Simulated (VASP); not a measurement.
Write the native input for VASP 6.6.1 that does the following.

```
Task                   : single point
Functional             : PBE
Dispersion             : D3(BJ)
Potentials or basis    : VASP PAW PBE potentials, release 64 (Sb)
Cutoff                 : 500 eV
k mesh                 : 7 × 7 × 7, shifted
Occupations            : fermi-dirac, width 0.01 eV
Spin                   : no spin polarisation
Dipole correction      : no
Further INCAR settings : ALGO = Normal; EDIFF = 1e-06; NBANDS = 12
```

The structure of Sb lies in POSCAR:

```
Sb
1.0
    2.1542000434      1.2437279749      3.7580000000
   -2.1542000434      1.2437279749      3.7580000000
    0.0000000000     -2.4874559499      3.7580000000
Sb
2
Direct
    0.2326506111      0.2399443814      0.2377345092
    0.7617576402      0.7691104629      0.7654363999
```

One way to write it, as run:

INCAR

```
SYSTEM = Sb
ALGO = Normal
EDIFF = 1E-6
ENCUT = 500
GGA = PE
GGA_COMPAT = .FALSE.
ISIF = 2
ISMEAR = -1
IVDW = 12
LASPH = .TRUE.
LCHARG = .FALSE.
LREAL = .FALSE.
LWAVE = .FALSE.
NBANDS = 12
NELM = 120
PREC = Accurate
SIGMA = 0.01
```

KPOINTS

```
Automatic mesh
0
Gamma
  7 7 7
  0.5 0.5 0.5
```

Potentials or basis: VASP PAW PBE potentials, release 64 (Sb).

Run with:

```sh
$ cat potpaw_PBE.64/Sb/POTCAR > POTCAR
$ mpirun -np 1 vasp_std > vasp.out
```

It gave:

The pressure is -0.6 GPa. The largest force is 0.009 eV/Å, the band gap on the k mesh is zero (bands 5 and 6 overlap by 0.10 eV) and the dispersion energy per atom is -0.473 eV.

Caveat: three body term missing; spin-orbit coupling is left out, which moves the levels of the heavy elements.

It took 87 s on 1 thread of Intel(R) Xeon(R) Platinum 8259CL CPU @ 2.50GHz (Skylake/Cascade Lake), on a shared host, peak memory 0.27 GiB.
